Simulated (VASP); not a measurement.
# Bi2Te3 (R-3m) in VASP: settings compared

Bi2Te3 is run at these levels: revPBE+D3(BJ), BLYP+D4; tasks: single point.

Program: VASP 6.6.1. These are calculated values, not measurements. Logs are shortened: lines on timing, memory, paths and dates and some standing lists are left out, and cuts for length are marked.

**The experiment to reproduce.**

From “Vacancy and Antisite-Induced Ferromagnetism in Liquid-Phase Exfoliated Bi2Te3”, 2024, arxiv:2412.10539, for a bulk crystal of Bi2Te3: band gap 0.17 eV.

The results are compared with them further down.

## 1. The cell of the first run

It takes space group R-3m (No. 166, trigonal). Conventional cell: a = 4.327 Å, b = 4.327 Å, c = 30.085 Å, α = 90.00°, β = 90.00°, γ = 120.00°. Within 4.0 Å of Bi (site symmetry 3m) lie 6 Te at 3.03 to 3.20 Å. Within 4.0 Å of Te (site symmetry 3m) lie 3 Bi at 3.03 Å and 3 Te at 3.59 Å. Te (site symmetry -3m) has 6 Bi at 3.20 Å and 12 Te at 4.33 to 4.49 Å within 4.5 Å.

## 2. Single point, revPBE+D3(BJ)

The input, INCAR:

```
PREC     = Accurate       # precision mode
ENCUT    = 520            # plane-wave cutoff, eV
EDIFF    = 1E-6           # SCF threshold, eV
ISMEAR   = -1             # smearing method
SIGMA    = 0.05           # smearing width, eV
LREAL    = F              # projectors in reciprocal space
LASPH    = T              # aspherical terms in the spheres
NELM     = 100            # most SCF steps
ALGO     = Normal         # electronic algorithm
ISIF     = 2              # what is computed and relaxed
LWAVE    = F              # write WAVECAR
LCHARG   = T              # write CHGCAR
GGA      = RE             # functional
IVDW     = 12             # dispersion correction
LELF     = T              # ELF
LVHAR    = T            
NBANDS   = 32             # bands
```

The input, KPOINTS:

```
Automatic mesh
0
Gamma
  7 7 7
```

The input, POSCAR:

```
Bi2Te3
1.0
    2.1633612316      1.2490171894     10.0282759508
   -2.1633612316      1.2490171894     10.0282759508
    0.0000000000     -2.4980343789     10.0282759508
Bi Te
2 3
Direct
    0.6000000000      0.6000000000      0.6000000000
    0.4000000000      0.4000000000      0.4000000000
    0.7905000000      0.7905000000      0.7905000000
    0.2095000000      0.2095000000      0.2095000000
    0.0000000000      0.0000000000      0.0000000000
```

Potentials or basis: VASP PAW PBE potentials, release 64 (Bi_d, Te).

The run is started by

```sh
$ cat potpaw_PBE.64/Bi_d/POTCAR potpaw_PBE.64/Te/POTCAR > POTCAR
$ mpirun -np 1 vasp_std > vasp.out
```

OUTCAR:

```text
PREC = Accurate
   ENCUT = 520
   EDIFF = 1E-6
   ISMEAR = -1
   LREAL = F
   LASPH = T
   NELM = 100
   ISIF = 2
   GGA = RE
   IVDW = 12
 IVDW          = 12

 ion  position               nearest neighbor table
   1  0.600  0.600  0.600-   4 3.03   4 3.03   4 3.03   5 3.20   5 3.20   5 3.20
   2  0.400  0.400  0.400-   3 3.03   3 3.03   3 3.03   5 3.20   5 3.20   5 3.20
   3  0.791  0.791  0.791-   2 3.03   2 3.03   2 3.03   4 3.59   4 3.59   4 3.59
   4  0.209  0.209  0.209-   1 3.03   1 3.03   1 3.03   3 3.59   3 3.59   3 3.59
   5  0.000  0.000  0.000-   1 3.20   1 3.20   2 3.20   2 3.20   1 3.20   2 3.20

  LATTYP: Found a trigonal (rhomboedric) cell.
 ALAT       =    10.3347227492
 COS(alpha) =     0.9123624111

  Lattice vectors:

 A1 = (   2.1633612316,   1.2490171894,  10.0282759508)
 A2 = (  -2.1633612316,   1.2490171894,  10.0282759508)
 A3 = (   0.0000000000,  -2.4980343789,  10.0282759508)

Analysis of symmetry for initial positions (statically):
=====================================================================
 Subroutine PRICEL returns:
 Original cell was already a primitive cell.

 Routine SETGRP: Setting up the symmetry group for a
 trigonal (rhombohedral) supercell.

 Subroutine GETGRP returns: Found 12 space group operations
 (whereof 12 operations were pure point group operations)
 out of a pool of 12 trial point group operations.

The static configuration has the point symmetry D_3d.

Analysis of symmetry for dynamics (positions and initial velocities):
=====================================================================
 Subroutine PRICEL returns:
 Original cell was already a primitive cell.

 Routine SETGRP: Setting up the symmetry group for a
 trigonal (rhombohedral) supercell.

 Subroutine GETGRP returns: Found 12 space group operations
 (whereof 12 operations were pure point group operations)
 out of a pool of 12 trial point group operations.

The dynamic configuration has the point symmetry D_3d.

 Subroutine INISYM returns: Found 12 space group operations
 (whereof 12 operations are pure point group operations),
 and found     1 'primitive' translations

----------------------------------------------------------------------------------------

                                     Primitive cell

  volume of cell :     162.5829

  direct lattice vectors                    reciprocal lattice vectors
     2.163361232  1.249017189 10.028275951     0.231121827  0.133438249  0.033239346
    -2.163361232  1.249017189 10.028275951    -0.231121827  0.133438249  0.033239346
     0.000000000 -2.498034379 10.028275951     0.000000000 -0.266876498  0.033239346

  length of vectors
    10.334722749 10.334722749 10.334722749     0.268938505  0.268938505  0.268938505

  position of ions in fractional coordinates (direct lattice)
     0.600000000  0.600000000  0.600000000
     0.400000000  0.400000000  0.400000000
     0.790500000  0.790500000  0.790500000
     0.209500000  0.209500000  0.209500000
     0.000000000  0.000000000  0.000000000

  ion indices of the primitive-cell ions
   primitive index   ion index
                 1           1
                 2           2
                 3           3
                 4           4
                 5           5

----------------------------------------------------------------------------------------

 KPOINTS: Automatic mesh

Automatic generation of k-mesh.
 Grid dimensions read from file:
 generate k-points for:    7    7    7

 Generating k-lattice:

  Cartesian coordinates                     Fractional coordinates (reciprocal lattice)
     0.033017404  0.019062607  0.004748478     0.142857143 -0.000000000  0.000000000
    -0.033017404  0.019062607  0.004748478    -0.000000000  0.142857143  0.000000000
     0.000000000 -0.038125214  0.004748478     0.000000000  0.000000000  0.142857143

  Length of vectors
     0.038419786  0.038419786  0.038419786

  Shift w.r.t. Gamma in fractional coordinates (k-lattice)
     0.000000000  0.000000000  0.000000000

 Subroutine IBZKPT returns following result:
 ===========================================

 Found     44 irreducible k-points:

 Following reciprocal coordinates:
            Coordinates               Weight
  0.000000  0.000000  0.000000      1.000000
  0.142857  0.000000  0.000000      6.000000
  0.285714  0.000000  0.000000      6.000000
  0.428571  0.000000  0.000000      6.000000
  0.142857  0.142857  0.000000      6.000000
  0.285714  0.142857  0.000000     12.000000
[... 16 lines left out ...]
  0.285714  0.285714  0.142857      6.000000
  0.428571  0.285714  0.142857     12.000000
 [... further k-points ...]
   k-points           NKPTS =     44   k-points in BZ     NKDIM =     44   number of bands    NBANDS=     32
   number of dos      NEDOS =    301   number of ions     NIONS =      5
   total plane-waves  NPLWV = 512000
   dimension x,y,z NGX =    80 NGY =   80 NGZ =   80
   dimension x,y,z NGXF=   160 NGYF=  160 NGZF=  160
   ions per type =               2   3
   NGX,Y,Z   is equivalent  to a cutoff of  12.87, 12.87, 12.87 a.u.
   NGXF,Y,Z  is equivalent  to a cutoff of  25.74, 25.74, 25.74 a.u.
 SYSTEM =  unknown system
   PREC   = accura    normal or accurate (medium, high low for compatibility)
   ISTART =      0    job   : 0-new  1-cont  2-samecut
   ICHARG =      2    charge: 1-file 2-atom 10-const
   ISPIN  =      1    spin polarized calculation?
   LNONCOLLINEAR =      F non collinear calculations
   LSORBIT =      F    spin-orbit coupling
   LASPH  =      T    aspherical Exc in radial PAW
   ENCUT  =  520.0 eV  38.22 Ry    6.18 a.u.  19.22 19.22 19.22*2*pi/ulx,y,z
   NELM   =    100;   NELMIN=  2; NELMDL= -5     # of ELM steps
   EDIFF  = 0.1E-05   stopping-criterion for ELM
   LREAL  =      F    real-space projection
   EDIFFG = 0.1E-04   stopping-criterion for IOM
   NSW    =      0    number of steps for IOM
   IBRION =     -1    ionic relax: 0-MD 1-quasi-New 2-CG
   NFREE  =      0    steps in history (QN), initial steepest desc. (CG)
   ISIF   =      2    stress and relaxation
   ISYM   =      2    0-nonsym 1-usesym 2-fastsym
   POTIM  = 0.5000    time-step for ionic-motion
   TEBEG  =    0.0;   TEEND  =   0.0 temperature during run
   PSTRESS=    0.0 pullay stress
   NELECT =      48.0000    total number of electrons
   NUPDOWN=      -1.0000    fix difference up-down
   EMIN   =  10.00;   EMAX   =-10.00  energy-range for DOS
   EFERMI =   0.00;   METHOD = LEGACY
   ISMEAR =    -1;   SIGMA  =   0.05  broadening in eV -4-tet -1-fermi 0-gaus
   EFERMI_NEDOS =   21; number of points for ismear=-14 and -15
   IALGO  =     38    algorithm
   IMIX   =      4    mixing-type and parameters
     AMIX     =   0.40;   BMIX     =  1.00
     AMIX_MAG =   1.60;   BMIX_MAG =  1.00
  volume/ion in A,a.u.               =      32.52       219.43
  Fermi-wavevector in a.u.,A,eV,Ry     =   1.090093  2.059977 16.167843  1.188303
  Thomas-Fermi vector in A             =   2.226310
   LORBIT       =      0    0 simple, 1 ext, 2 COOP (PROOUT), +10 PAW based schemes
   GGA     = RE    functional components
   LHFCALC =     F    Hartree Fock is set to
   AEXX    =    0.0000 exact exchange contribution
   IVDW    =    12    specifies the selected vdW correction
   LEPSILON=     F    determine dielectric tensor
   LRPA    =     F    only Hartree local field effects (RPA)
 non-spin polarized calculation
  energy-cutoff  :      520.00
  volume of cell :      162.58
 maximum number of plane-waves:      4399
 NGX is ok and might be reduce to    80

 number of electron      48.0000005 magnetization

 Free energy of the ion-electron system (eV)
  ---------------------------------------------------
  ext. energy  EPLUGINS =         0.00000000
  ---------------------------------------------------
  free energy    TOTEN  =       -16.56190182 eV

  energy without entropy =      -16.56173308  energy(sigma->0) =      -16.56181745

 E-fermi :   7.0135     XC(G=0):  -9.4338

 val. band max:        6.8684987806   @ k =   0.0000   0.0000   0.0000
 cond. band min:       7.1564830172   @ k =   0.0000   0.0000   0.0000
 fundamental gap:      0.2879842365
 Fermi energy:         7.0135265364

 k-point     1 :       0.0000    0.0000    0.0000
  band No.  band energies     occupation
      1     -16.4882      2.00000
      2     -16.4882      2.00000
      3     -16.4864      2.00000
      4     -16.4864      2.00000
      5     -16.4787      2.00000
      6     -16.4770      2.00000
[... 24 lines left out ...]
     31      11.5687      0.00000
     32      12.1468      0.00000

 k-point     2 :       0.1429    0.0000    0.0000
  band No.  band energies     occupation
      1     -16.4902      2.00000
      2     -16.4881      2.00000
      3     -16.4859      2.00000
      4     -16.4841      2.00000
      5     -16.4772      2.00000
      6     -16.4758      2.00000
[... 24 lines left out ...]
     31      11.0446      0.00000
     32      11.7201      0.00000

 k-point     3 :       0.2857    0.0000    0.0000
  band No.  band energies     occupation
      1     -16.4956      2.00000
      2     -16.4928      2.00000
      3     -16.4826      2.00000
      4     -16.4804      2.00000
      5     -16.4788      2.00000
      6     -16.4761      2.00000
[... 24 lines left out ...]
     31      11.0712      0.00000
     32      12.2845      0.00000

 k-point     4 :       0.4286    0.0000    0.0000
  band No.  band energies     occupation
      1     -16.5003      2.00000
      2     -16.4969      2.00000
      3     -16.4821      2.00000
      4     -16.4807      2.00000
      5     -16.4788      2.00000
      6     -16.4780      2.00000
[... 654 lines left out ...]
     31      10.7115      0.00000
     32      12.4857      0.00000

 k-point    23 :       0.2857    0.2857    0.1429
  band No.  band energies     occupation
      1     -16.4902      2.00000
      2     -16.4881      2.00000
      3     -16.4859      2.00000
      4     -16.4841      2.00000
      5     -16.4772      2.00000
      6     -16.4758      2.00000
[... 24 lines left out ...]
     31      11.3500      0.00000
     32      11.6709      0.00000

 k-point    24 :       0.4286    0.2857    0.1429
  band No.  band energies     occupation
      1     -16.4926      2.00000
      2     -16.4908      2.00000
      3     -16.4833      2.00000
      4     -16.4831      2.00000
      5     -16.4764      2.00000
      6     -16.4761      2.00000
[... 24 lines left out ...]
     31      11.1698      0.00000
     32      11.2275      0.00000

 [... further k-points ...]

------------------------ aborting loop because EDIFF is reached ----------------------------------------

 Edisp (eV)   -4.36951

 E8    (eV) :    -3.1732

  FORCE on cell =-STRESS in cart. coord.  units (eV):
  Direction    XX          YY          ZZ          XY          YZ          ZX
  --------------------------------------------------------------------------------------
  -------------------------------------------------------------------------------------
  Total       0.96257     0.96257     0.90583     0.00000    -0.00000     0.00000
  in kB       9.48567     9.48567     8.92656     0.00000    -0.00000     0.00000
  external pressure =        9.30 kB  Pullay stress =        0.00 kB

 VOLUME and BASIS-vectors are now :
 -----------------------------------------------------------------------------
  energy-cutoff  :      520.00
  volume of cell :      162.58
      direct lattice vectors                 reciprocal lattice vectors
     2.163361232  1.249017189 10.028275951     0.231121827  0.133438249  0.033239346
    -2.163361232  1.249017189 10.028275951    -0.231121827  0.133438249  0.033239346
     0.000000000 -2.498034379 10.028275951     0.000000000 -0.266876498  0.033239346

 POSITION                                       TOTAL-FORCE (eV/Angst)
 -----------------------------------------------------------------------------------
      0.00000     -0.00000     18.05090        -0.000000     -0.000000      0.090192
      0.00000     -0.00000     12.03393        -0.000000      0.000000     -0.090192
      0.00000     -0.00000     23.78206        -0.000000     -0.000000      0.242983
      0.00000     -0.00000      6.30277        -0.000000      0.000000     -0.242983
      0.00000      0.00000      0.00000         0.000000      0.000000      0.000000
 -----------------------------------------------------------------------------------
    total drift:                               -0.000000     -0.000000     -0.000000

  FREE ENERGIE OF THE ION-ELECTRON SYSTEM (eV)
  ---------------------------------------------------
  free  energy   TOTEN  =       -20.9314108683 eV

  energy  without entropy=      -20.9312421330  energy(sigma->0) =      -20.93132650
```

Wall time 20 min (1 thread of AMD EPYC 7R13 (Zen 3), shared host); peak memory 0.95 GiB.

Results:

```
Free energy                : -20.9314 eV
Pressure                   : 0.9 GPa
Largest force              : 0.243 eV/Å
Band gap on the k mesh     : 0.29 eV
Dispersion energy per atom : -0.874 eV
```

Forces in eV/Å, atoms in the order of the input:
```
Bi   0.000  0.000  0.090
Bi   0.000  0.000 -0.090
Te   0.000  0.000  0.243
Te   0.000  0.000 -0.243
Te   0.000  0.000  0.000
```

Levels at points of the mesh, in eV from the valence-band top:
```tsv
k point	band 22	band 23	band 24	band 25	band 26	band 27
(0.00, 0.00, 0.00)	-1.00	-1.00	0.00	0.29	0.58	0.58
```

Caveat: the PAW data sets were made with another functional, which shifts forces and pressure a little; spin-orbit coupling is left out, which moves the levels of the heavy elements.

(Part 1 of 2 ends here.)
